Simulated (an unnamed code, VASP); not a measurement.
## One calculation of NaH, two programs

The input POSCAR:

```
NaH
1.0
    0.0000000000      2.5969210614      2.4647377794
    2.5969210614      0.0000000000      2.4647377794
    2.5969210614      2.5969210614      0.0000000000
Na H
1 1
Direct
    0.0000000000      0.0000000000      0.0000000000
    0.2500000000      0.2500000000      0.2500000000
```

File INCAR.step1:

```
  PREC = Accurate
  ENCUT = 520
  ISMEAR = 0
  SIGMA = 0.01
  LREAL = False
  LASPH = True
  NELM = 80
  NBANDS = 11
  GGA = PE
  ALGO = Normal
  EDIFF = 1E-4
  LWAVE = True
  LCHARG = False
```

The input INCAR.step2:

```
  PREC = Accurate
  ENCUT = 520
  EDIFF = 1E-6
  ISMEAR = 0
  SIGMA = 0.01
  LREAL = False
  LASPH = True
  NELM = 80
  ALGO = Normal
  ISIF = 2
  LWAVE = False
  LCHARG = False
  METAGGA = R2SCAN
  LMIXTAU = True
  NBANDS = 11
  ISTART = 1
```

The input KPOINTS:

```
Automatic mesh
0
Gamma
  8 8 8
```

Input for the unnamed code:

```yaml
crystal:
  lattice:
    - [0.0, 2.5969210614, 2.4647377794]
    - [2.5969210614, 0.0, 2.4647377794]
    - [2.5969210614, 2.5969210614, 0.0]
  atoms:
    - { symbol: Na, position: [0.0, 0.0, 0.0] }
    - { symbol: H, position: [0.25, 0.25, 0.25] }
kpoints:
  mp_grid: { grid: [8, 8, 8] }
  band_path:
    path:
      - [0.0, 0.0, 0.0]
      - [-0.5, -0.5, 0.0]
      - [-0.375, -0.375, 0.25]
      - [-0.375, 0.0, 0.375]
      - [0.0, 0.0, 0.5]
      - [-0.5, -0.25, 0.25]
      - [0.388021, -0.5, -0.111979]
    npoints: 1
hamiltonian:
  xc: r2scan
scf:
  occupations: { method: fixed }
  n_extra_bands: 4
output:
  forces: true
  stress: true
  eigenvalues: true
  write_density: true
  write_potential: true
  elf: true
  volumetric_format: npy
```

Change from the starting cell: uniaxial_z strain -5.1%.

Alike in both runs: task single point; functional r2SCAN; k mesh 8 × 8 × 8; no spin polarisation.

```csv
,VASP,unnamed code
version,VASP 6.6.1,unnamed code
potentials or method,"VASP PAW PBE potentials, release 64 (Na_pv, H)","plane waves, PAW"
plane-wave cutoff (eV),520,500
occupations,"gaussian, width 0.01 eV",fixed
valence electrons in the cell,8,10
```

```tsv
	VASP	unnamed code	unnamed code less VASP
gap on the k mesh at the Fermi level (eV)	4.03	4.03	-0.003
pressure (GPa)	0.9	1.0	+0.09
```

VASP's potentials were made for PBE, not for r2SCAN. VASP's potentials hold 8 valence electrons a cell and the unnamed code's 10, so a difference there can come from the potentials and not from the codes.

Run times:

|  | unnamed code | VASP |
| --- | --- | --- |
| wall time | 3 s | not given |
| run on | 4 threads | 1 core |
| processor | not recorded | Intel Xeon Platinum 8488C (Sapphire Rapids) |
| launch command | `dft run input.yaml --threads 4 --pin off --max-ram 3686MiB --backend cpu --events-out ev --progress --plain --runs-dir out` | `mpirun -np 1 vasp_std > vasp.out` |

Each run was timed once on a host shared with other jobs, which can slow it. A time includes anything else that the run computed. The unnamed code was a development build.
